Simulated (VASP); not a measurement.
Here is a VASP 6.6.1 calculation.

INCAR

```
SYSTEM = Ni3RuN3
PREC = Accurate
ENCUT = 600
EDIFF = 1E-7
ISMEAR = 0
SIGMA = 0.1
LREAL = .FALSE.
LASPH = .TRUE.
NELM = 80
ALGO = Normal
ISIF = 3
LWAVE = .FALSE.
LCHARG = .FALSE.
GGA = PE
IBRION = 2
NSW = 100
EDIFFG = -0.01
```

KPOINTS

```
Automatic mesh
0
G
  8 8 6
  0 0 0
```

POSCAR

```
Ni3RuN3
1.0
    3.7496174649      0.0000000000      0.0000000000
    0.0000000000      3.7496174649      0.0000000000
    0.0000000000      0.0000000000      5.1265524982
Ni Ru N
3 1 3
Direct
    0.0000000000      0.5000000000      0.4561768020
    0.5000000000      0.0000000000      0.4561768020
    0.5000000000      0.5000000000      0.8283751971
    0.0000000000      0.0000000000      0.0409342574
    0.0000000000      0.5000000000      0.8419310581
    0.5000000000      0.0000000000      0.8419310581
    0.0000000000      0.0000000000      0.4061778354
```

Potentials or basis: VASP PAW PBE potentials, release 64 (Ni, Ru_pv, N).

Command:

```bash
$ cat potpaw_PBE.64/Ni/POTCAR potpaw_PBE.64/Ru_pv/POTCAR potpaw_PBE.64/N/POTCAR > POTCAR
$ mpirun -np 1 vasp_std > vasp.out
```

(1) What does it give for the relaxed cell?

(2) Predict the band gap on the k mesh.

(3) What does it give for the space group after relaxing (to 0.1 Å)?

Results:

(1) a = 3.749 Å, b = 3.749 Å, c = 5.134 Å, α = 90.00°, β = 90.00°, γ = 90.00°.

(2) zero (an odd number of electrons rules out a gap without spin polarisation).

(3) P4mm (No. 99).

Caveat: an odd number of electrons without spin polarisation forces a metal; a magnetic or distorted state may lie lower; the run has no spin polarisation.

Run time: the PBE cell relaxation behind this (7 atoms in its input) needed 9.8 min (wall time) on one MPI rank of Intel Xeon 6975P-C (Granite Rapids). The host was shared, so the time is rough.
